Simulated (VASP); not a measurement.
Write the native input for VASP 6.6.1 that does the following.

| Property | Result |
| --- | --- |
| Task | relaxation of cell and atoms |
| Functional | LDA |
| Potentials or basis | VASP PAW LDA potentials, release 64 (Si) |
| Cutoff | 500 eV |
| k mesh | 12 × 12 × 12 |
| Occupations | gaussian, width 0.02 eV |
| Spin | no spin polarisation |
| Dipole correction | no |
| Further INCAR settings | ALGO = Normal; EDIFF = 1e-07; IBRION = 2; EDIFFG = -0.002; NSW = 100; ISIF = 3 |

The structure of Si lies in POSCAR:

```
Si
1.0
    0.0000000000      2.7185000000      2.7185000000
    2.7185000000      0.0000000000      2.7185000000
    2.7185000000      2.7185000000      0.0000000000
Si
2
Direct
    0.5000000000      0.5000000000      0.5000000000
    0.7500000000      0.7500000000      0.7500000000
```

The input as run:

INCAR

```
PREC     = Accurate       # precision mode
ENCUT    = 500            # plane-wave cutoff, eV
EDIFF    = 1E-7           # SCF threshold, eV
ISMEAR   = 0              # smearing method
SIGMA    = 0.02           # smearing width, eV
LREAL    = F              # projectors in reciprocal space
LASPH    = T              # aspherical terms in the spheres
NELM     = 120            # most SCF steps
ALGO     = Normal         # electronic algorithm
ISIF     = 3              # what is computed and relaxed
LWAVE    = F              # write WAVECAR
LCHARG   = F              # write CHGCAR
IBRION   = 2              # ionic algorithm
NSW      = 100            # ionic steps
EDIFFG   = -0.002         # ionic threshold
GGA_COMPAT= F            
NELMIN   = 4
```

KPOINTS

```
regular mesh
0
Gamma
  12 12 12
```

Potentials or basis: VASP PAW LDA potentials, release 64 (Si).

Launch:

```sh
$ cat potpaw_LDA.64/Si/POTCAR > POTCAR
$ mpirun -np 1 vasp_std > vasp.out
```

Results of the run:

The relaxed volume is 19.71 Å³/atom, the relaxed cell is a = 3.820 Å, b = 3.820 Å, c = 3.820 Å, α = 60.00°, β = 60.00°, γ = 60.00° and the space group after relaxing (to 0.1 Å) is Fd-3m (No. 227). The energy gained by relaxing is 2.1 meV/atom, the ionic steps are 3 and the pressure after relaxing is 0.0 GPa. The band gap on the k mesh is 0.44 eV (least direct gap 2.53 eV).

Wall time 38 s on 1 thread of Intel Xeon 8481C (shared host), peak memory 0.14 GiB.
